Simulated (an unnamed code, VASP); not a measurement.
Na in VASP and in the unnamed code

```
CELL_PARAMETERS angstrom
3.10508 -2.54056 0.00000
3.10508 2.54056 0.00000
0.00000 0.00000 9.19384
ATOMIC_POSITIONS crystal
Na 0.75069 0.24931 0.12494
Na 0.74931 0.25069 0.62494
Na 0.24931 0.75069 0.87506
Na 0.25069 0.74931 0.37506
```

Alike in both runs: functional PBEsol; k mesh 4 × 4 × 2; occupations gaussian, width 0.1 eV; no spin polarisation.

The unnamed code relaxed the structure, and its values are those at the end. VASP's run is a single point on that final structure, the one shown.

|  | VASP | unnamed code |
| --- | --- | --- |
| version | VASP 6.6.1 | unnamed code |
| potentials or method | VASP PAW PBE potentials, release 64 (Na_pv) | scalar-relativistic, plane waves, PAW |
| plane-wave cutoff (eV) | 520 | 420 |
| valence electrons in the cell | 28 | 36 |

|  | VASP | unnamed code | unnamed code less VASP |
| --- | --- | --- | --- |
| gap on the k mesh at the Fermi level (eV) | none | none | - |
| pressure (GPa) | 0.1 | 0.1 | 0.00 |

VASP's potentials were made for PBE, not for PBEsol. A gap of «none» marks a metal or a gap that the smearing closes. The functional is the same, so the differences come from potentials, cutoffs and numerics. VASP's potentials hold 28 valence electrons a cell and the unnamed code's 36, so a difference there can come from the potentials and not from the codes.

The k mesh is coarse, so the values compare programs but aren't converged.
